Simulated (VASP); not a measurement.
# Si10NO24 (a cell with a defect): single point with PBE

Si10NO24 (a cell with a defect):

```xyz
35
Lattice="-2.5104 4.3482 5.5093 5.0208 0.0000 5.5093 5.0208 8.6963 0.0000" Properties=species:S:1:pos:R:3 pbc="T T T"
Si    3.7964    2.1685    7.2740
Si    1.1931    2.4809   -0.1816
Si    1.2757    2.2850    5.6043
Si    5.0295    5.3459    4.4584
Si   -0.1667    4.3573    3.6847
Si    6.4773    6.1160    7.1263
Si    3.8410   11.0242    7.4034
Si    3.9381    6.2594   -0.0745
Si    7.5354    8.6983    3.7915
Si    2.5668    8.4188    3.3516
N     1.4240    6.4565    8.1343
O     3.0435    2.8432    2.9663
O     3.9001    3.2255    8.5082
O     5.4246    3.7442    4.6563
O     0.6604    3.5777    4.8470
O     0.2054    1.9645    1.0273
O     2.3936    6.6483    7.4626
O     3.4141    5.4579    4.2946
O     3.9279    5.5408    9.8255
O     2.6809    2.7724    6.2494
O     0.1857    7.1869    5.7786
O     0.8359    4.9401    2.5534
O     1.3716    5.0888    8.6606
O     6.6626    8.1493    2.5396
O     6.5150    7.5130    7.9800
O     8.2152    7.5178    4.6755
O     3.7483    7.5923    4.0751
O     2.9630    5.7225    1.1128
O     5.2436   10.4771    6.7500
O     6.5851    9.6897    4.6440
O     6.7678    9.4450    9.8661
O     5.5845    6.1996    5.7597
O     2.7769   11.1651    6.1735
O     3.2916    9.4143    2.2555
O     3.3667   10.0503    8.5950
```

```
Program                : VASP 6.6.1
Task                   : single point
Functional             : PBE
Potentials or basis    : VASP PAW PBE potentials, release 64 (Si, N, O)
Cutoff                 : 520 eV
k mesh                 : 1 × 1 × 1, shifted
Occupations            : gaussian, width 0.01 eV
Spin                   : collinear spin
Fixed moment           : 2 μB
Dipole correction      : no
Charge                 : -1
Further INCAR settings : LREAL = Auto; ALGO = Normal; EDIFF = 1e-06; NBANDS = 122; NELECT = 190.0
```

The largest force is 0.777 eV/Å, the net moment is 2.00 μB per cell and the site moments are Si -0.00, -0.01, +0.00 (each value once); N -0.00; O +0.01, +0.00, +0.04, +0.57, +0.06, +0.47, +0.42, +0.02 (each value once) μB. The valence electrons inside the program's atomic spheres are Si 1.64, 1.62, 1.59, 1.61, 1.60 (each value once); N 3.83; O 5.10, 5.24, 5.22, 5.25, 5.23, 4.93, 5.21, 4.97, 5.08, 4.98 (each value once).

Forces on the atoms (eV/Å):
```
Si  -0.001 -0.005  0.011
Si  -0.090 -0.050 -0.039
Si  -0.007  0.010 -0.019
Si   0.070  0.009 -0.014
Si   0.001  0.000  0.012
Si  -0.018 -0.020  0.023
Si  -0.007 -0.001 -0.020
Si   0.009  0.016 -0.023
Si  -0.014 -0.014  0.020
Si  -0.076  0.053 -0.028
N   -0.077 -0.397  0.192
O   -0.529  0.406  0.206
O    0.008 -0.003 -0.012
O    0.002  0.004  0.011
O   -0.016 -0.010 -0.015
O    0.011  0.013 -0.015
O    0.633  0.105 -0.438
O   -0.106  0.009 -0.012
O    0.004  0.019  0.014
O    0.009 -0.010  0.002
O    0.112  0.025  0.037
O   -0.012  0.015  0.002
O    0.000 -0.081  0.025
O   -0.005 -0.012 -0.007
O    0.008  0.005  0.005
O    0.007 -0.008  0.006
O    0.079 -0.062  0.044
O   -0.009  0.004  0.002
O   -0.001  0.006 -0.004
O    0.012  0.011  0.009
O    0.023 -0.014 -0.015
O    0.004 -0.015 -0.011
O   -0.002 -0.009  0.005
O   -0.008 -0.002  0.016
O   -0.011  0.006  0.029
```

It took 8 min on 1 thread of Oxide Virtual Turin-like Processor, on a shared host, peak memory 0.72 GiB.

Caveat: the k points lie up to 0.92 Å⁻¹ apart, too coarse for converged energies, forces and pressures; the cell carries a net charge on a neutralising background, which shifts energy and pressure; the standard files for N, O and F lose accuracy on very short bonds; the total moment is fixed, so each spin has its own Fermi level and the state may be an excited one.
